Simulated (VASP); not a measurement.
The system is Tc.

```xyz
1
Lattice="0.0000 1.9250 1.9250 1.9250 0.0000 1.9250 1.9250 1.9250 0.0000" Properties=species:S:1:pos:R:3 pbc="T T T"
Tc    0.0000    0.0000    0.0000
```

This isn't the form of Tc at room conditions, which is hcp.

* Program: VASP 6.6.1
* Task: relaxation of cell and atoms
* Functional: PBEsol
* Potentials or basis: VASP PAW PBE potentials, release 64 (Tc_pv)
* Cutoff: 500 eV
* k mesh: 10 × 10 × 10
* Occupations: fermi-dirac, width 0.05 eV
* Spin: no spin polarisation

At the start: pressure -4.4 GPa; volume 14.27 Å³/atom.

Task: Where does the relaxation end?

Result: Over 3 steps the energy falls by 2.8 meV/atom and the volume is 14.07 Å³/atom (-1.4 %); space group Fm-3m (No. 225, to 0.1 Å) before and after.

The path:
```tsv
step	energy change (eV)	largest force (eV/Å)	pressure (GPa)	volume (Å³)
1	0.0000	0.0000	-4.43	14.27
2	0.0254	0.0000	15.68	13.47
3	-0.0028	0.0000	-0.06	14.07
```

Final structure:
```
CELL_PARAMETERS angstrom
0.00000 1.91616 1.91616
1.91616 0.00000 1.91616
1.91616 1.91616 0.00000
ATOMIC_POSITIONS crystal
Tc 0.00000 0.00000 0.00000
```

Caveat: the PAW data sets were made with another functional, which shifts forces and pressure a little.

The PBEsol cell relaxation behind this took 9.5 s on one MPI rank of Intel Xeon Platinum 8559C (Emerald Rapids). Launch command: `mpirun -np 1 vasp_std > vasp.out`. The host was shared with other jobs, which can slow a run.
